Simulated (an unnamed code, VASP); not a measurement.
## One calculation of Sb, two programs

```
CELL_PARAMETERS angstrom
7.29689 0.00000 0.00000
-3.64845 6.31929 0.00000
0.00000 0.00000 22.75000
ATOMIC_POSITIONS crystal
Sb 0.66667 0.66667 0.59649
Sb 0.33558 0.99753 0.59645
Sb 0.00457 0.33490 0.59639
Sb 0.33594 0.33098 0.66664
Sb 0.99987 0.66582 0.66652
Sb 0.67102 0.00230 0.66668
```

Alike in both runs: task single point; functional PBE; dispersion D3(BJ); k mesh 6 × 6 × 1; occupations gaussian, width 0.04 eV; no spin polarisation.

|  | VASP | unnamed code |
| --- | --- | --- |
| version | VASP 6.6.1 | unnamed code |
| potentials or method | VASP PAW PBE potentials, release 64 (Sb) | scalar-relativistic, plane waves, PAW |
| plane-wave cutoff (eV) | 400 | 420 |
| valence electrons in the cell | 30 | 90 |

|  | VASP | unnamed code | unnamed code less VASP |
| --- | --- | --- | --- |
| gap on the k mesh at the Fermi level (eV) | 1.43 | 1.46 | +0.033 |
| least direct gap on the mesh (eV) | 1.43 | 1.46 | +0.033 |
| rms of the force components (eV/Å) | 0.062 | 0.024 | -0.0387 |

Atom by atom the forces differ by 0.047 eV/Å (rms over components). VASP's potentials hold 30 valence electrons a cell and the unnamed code's 90, so a difference there can come from the potentials and not from the codes.

Neither program's run includes spin-orbit coupling.

How long it took:

|  | VASP | unnamed code |
| --- | --- | --- |
| wall time | not given | 48 s |
| run on | 1 core | 2 threads |
| processor | virtual AMD Turin | AMD EPYC 7R13 (Zen 3) |
| launch command | `mpirun -np 1 vasp_std > vasp.out` | `dft run input.yaml --threads 2 --pin off --max-ram 32768MiB --backend cpu --events-out ev --progress --plain --runs-dir out` |

Each time is that of a single run on a host shared with other jobs, which can slow it. A time includes anything else that the run computed. The unnamed code was a development build.
